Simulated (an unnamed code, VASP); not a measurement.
# Rb4O: VASP beside the unnamed code

```xyz
5
Lattice="-4.3577 4.3577 4.3577 4.3577 -4.3577 4.3577 4.3577 4.3577 -4.3577" Properties=species:S:1:pos:R:3 pbc="T T T"
Rb    2.8827   -2.8827    2.8827
Rb    1.4750    1.4750    1.4750
Rb    2.8827    2.8827   -2.8827
Rb   -2.8827    2.8827    2.8827
O     0.0000    0.0000    0.0000
```

Alike in both runs: functional PBE; k mesh 6 × 6 × 6; occupations gaussian, width 0.1 eV; no spin polarisation.

The unnamed code relaxed the structure, and its values are those at the end. VASP's run is a single point on that final structure, the one shown.

|  | VASP | unnamed code |
| --- | --- | --- |
| version | VASP 6.6.1 | unnamed code |
| potentials or method | VASP PAW PBE potentials, release 64 (Rb_sv, O) | scalar-relativistic, plane waves, PAW |
| plane-wave cutoff (eV) | 520 | 420 |
| valence electrons in the cell | 42 | 42 |

|  | VASP | unnamed code | unnamed code less VASP |
| --- | --- | --- | --- |
| gap on the k mesh at the Fermi level (eV) | none | none | - |
| pressure (GPa) | 0.1 | 0.1 | -0.03 |
| rms of the force components (eV/Å) | 0.012 | 0.002 | -0.0101 |

A gap of «none» marks a metal or a gap that the smearing closes. The functional is the same, so the differences come from potentials, cutoffs and numerics. The unnamed code's warnings: stress scf threshold loose.

How long it took:

- unnamed code: 62 s of wall time on 1 thread of an Arm Neoverse N1, started by `dft run input.yaml --threads 1 --pin off --max-ram 2560MiB --backend cpu --events-out ev --progress --plain --runs-dir out`.

Each run was timed once on a host shared with other jobs, which can slow it. The unnamed code's time covers its whole relaxation, of 3 steps. The unnamed code was a development build. These times show the scale of the cost.
